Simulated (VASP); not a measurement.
Input of a VASP 6.6.1 run:

Contents of INCAR:

```
SYSTEM = Sn3IO7
PREC     = Accurate       ! precision mode
ENCUT    = 520            ! plane-wave cutoff, eV
EDIFF    = 1E-6           ! SCF threshold, eV
ISMEAR   = -1             ! smearing method
SIGMA    = 0.05           ! smearing width, eV
LREAL    = .FALSE.        ! projectors in reciprocal space
LASPH    = .TRUE.         ! aspherical terms in the spheres
NELM     = 150            ! most SCF steps
ALGO     = Normal         ! electronic algorithm
ISIF     = 2              ! what is computed and relaxed
LWAVE    = .FALSE.        ! write WAVECAR
LCHARG   = .FALSE.        ! write CHGCAR
ISPIN    = 2              ! spin polarisation
MAGMOM   = 0 0.375 0.375 0 0 0.375 0.375 0.375 0.375 0.375 0.375 ! initial moments
LORBIT   = 11             ! projections on sites
GGA      = PS             ! functional
NBANDS   = 60             ! bands
```

KPOINTS

```
Automatic mesh
0
Gamma
  2 2 2
  0.5 0.5 0.5
```

The input POSCAR:

```
Sn3IO7
1.0
    4.7690460000      0.0000000000      0.0000000000
    0.0000000000      4.7690460000      0.0000000000
    0.0000000000      0.0000000000      6.4242020000
Sn O I
3 7 1
Direct
    0.0009400000      0.9965950000      0.9971390000
    0.4964190000      0.5025670000      0.2524140000
    0.4992390000      0.5018700000      0.7554010000
    0.3037500000      0.3083210000      0.9988080000
    0.6954840000      0.6952870000      0.9994020000
    0.7020800000      0.6970740000      0.4978690000
    0.1906650000      0.8058280000      0.2471240000
    0.1953920000      0.8097670000      0.7544240000
    0.8074510000      0.1912720000      0.2529500000
    0.8095860000      0.1969270000      0.7530010000
    0.3077170000      0.3072300000      0.4990730000
```

Potentials or basis: VASP PAW PBE potentials, release 64 (Sn_d, O, I).

Launch:

```sh
$ cat potpaw_PBE.64/Sn_d/POTCAR potpaw_PBE.64/O/POTCAR potpaw_PBE.64/I/POTCAR > POTCAR
$ mpirun -np 1 vasp_std > vasp.out
```

**Question.** Predict the pressure.

**Answer.** 32.2 GPa.

**Question.** What does it give for the band gap on the k mesh?

**Answer.** 0.09 eV.

**Question.** Estimate the largest force.

**Answer.** 27.267 eV/Å.

**Question.** Predict the site moments.

**Answer.** Sn -0.01, +0.00 (each value once); O +0.03, +0.34, +0.12, +0.10, +0.08, +0.05 (each value once); I +0.13 μB.

Forces in eV/Å, atoms in the order of the input:
```
Sn   -0.340   0.186   0.529
Sn   10.607  10.528 -18.069
Sn    8.788   8.794  14.379
O    -0.109  -0.193   0.371
O    -0.317  -0.272   0.329
O    -0.526  -0.434   0.264
O     0.345   0.135  -0.049
O     0.526  -0.136  -0.240
O     0.032   0.405  -0.336
O    -0.083   0.417  -0.001
I   -18.922 -19.428   2.824
```

Caveat: the k points lie up to 0.66 Å⁻¹ apart; a moment this small can come from the mesh or the smearing; the PAW data sets were made with another functional, which shifts forces and pressure a little; spin-orbit coupling is left out, which moves the levels of the heavy elements.

The PBEsol single point behind this (11 atoms in its input) took 6.4 min (wall time) on one MPI rank of Intel Xeon (Emerald Rapids). The host was shared, so the time is rough.
